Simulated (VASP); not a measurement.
Set up this calculation in VASP 6.6.1, as the native input.

| Quantity | Value |
| --- | --- |
| Task | single point |
| Functional | r2SCAN |
| Potentials or basis | VASP PAW PBE potentials, release 64 (Ga_d, N_h) |
| Cutoff | 1460 eV |
| k mesh | 10 × 10 × 10 |
| Occupations | gaussian, width 0.05 eV |
| Spin | no spin polarisation |
| Dipole correction | no |
| Further INCAR settings | ALGO = Normal; EDIFF = 1e-06; NBANDS = 16 |

Crystal: GaN.

```
CELL_PARAMETERS angstrom
0.00000 2.19716 2.19716
2.19716 0.00000 2.19716
2.19716 2.19716 0.00000
ATOMIC_POSITIONS crystal
Ga 0.00000 0.00000 0.00000
N 0.75000 0.75000 0.75000
```

This cell differs from its parent crystal: strain -0.025 along x and y, -0.025 along z.

The input as run:

POSCAR

```
GaN
1.0
    0.0000000000      2.1971630923      2.1971630923
    2.1971630923      0.0000000000      2.1971630923
    2.1971630923      2.1971630923      0.0000000000
Ga N
1 1
Direct
    0.0000000000      0.0000000000      0.0000000000
    0.7500000000      0.7500000000      0.7500000000
```

INCAR.step1

```
ALGO = Normal ; EDIFF = 1E-5
ENCUT = 1460 ; GGA = PE
GGA_COMPAT = False ; ISMEAR = 0
LASPH = True ; LCHARG = False
LREAL = False ; LWAVE = True
NBANDS = 16 ; NELM = 120
PREC = Accurate ; SIGMA = 0.05
```

INCAR.step2

```
ALGO = Normal ; EDIFF = 1E-6
ENCUT = 1460 ; GGA_COMPAT = False
ISIF = 2 ; ISMEAR = 0
ISTART = 1 ; LASPH = True
LCHARG = False ; LMIXTAU = True
LREAL = False ; LWAVE = False
METAGGA = R2SCAN ; NBANDS = 16
NELM = 120 ; PREC = Accurate
SIGMA = 0.05
```

KPOINTS

```
k-points
0
Gamma
  10 10 10
```

Potentials or basis: VASP PAW PBE potentials, release 64 (Ga_d, N_h).

Command:

```bash
$ cat potpaw_PBE.64/Ga_d/POTCAR potpaw_PBE.64/N_h/POTCAR > POTCAR
$ cp INCAR.step1 INCAR
$ mpirun -np 1 vasp_std > vasp.out
$ cp INCAR.step2 INCAR
$ mpirun -np 1 vasp_std > vasp.out
```

It gave:

The pressure is 17.2 GPa and the band gap on the k mesh is 2.62 eV.

Caveat: the cell differs from its parent crystal (strain -0.025 along x and y, -0.025 along z); the cell stands under pressure; the PAW data sets were made with another functional, which shifts forces and pressure a little.

It took 3.9 min on 1 thread of AMD EPYC 7R13 Processor (Zen 3), on a shared host, peak memory 0.28 GiB.
